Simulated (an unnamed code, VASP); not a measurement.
## Two plane-wave programs on LiCl

```
Li Cl
1.0
     0.00000    2.48207    2.48207
     2.48207    0.00000    2.48207
     2.48207    2.48207    0.00000
Li Cl
1 1
Cartesian
  0.0000 0.0000 0.0000
  2.4821 2.4821 2.4821
```

Alike in both runs: functional LDA; k mesh 8 × 8 × 8; occupations gaussian, width 0.02 eV; no spin polarisation.

The unnamed code relaxed the structure, and its values are those at the end. VASP's run is a single point on that final structure, the one shown.

```csv
,VASP,unnamed code
version,VASP 6.6.1,unnamed code
potentials or method,"VASP PAW LDA potentials, release 64 (Li_sv, Cl)","scalar-relativistic, plane waves, PAW"
plane-wave cutoff (eV),750,420
valence electrons in the cell,10,10
```

The unnamed code gave:

- gap on the k mesh at the Fermi level (eV): 6.49
- least direct gap on the mesh (eV): 6.60
- pressure (GPa): 0.0

Question: Estimate VASP's values.

Answer: gap on the k mesh at the Fermi level (eV): 6.51; least direct gap on the mesh (eV): 6.61; pressure (GPa): -0.1.

LDA's correlation is that of Perdew and Zunger in VASP and of Perdew and Wang (1992) in the unnamed code.

Time and hardware:

- unnamed code: 3.2 s of wall time on 1 thread of an Arm Neoverse V2, started by `dft run input.yaml --threads 1 --pin off --max-ram 1228MiB --backend cpu --events-out ev --progress --plain --runs-dir out`.

Each time is that of a single run on a shared host, so it is rough. The unnamed code's time covers its whole relaxation, of 5 steps. The unnamed code was a development build.
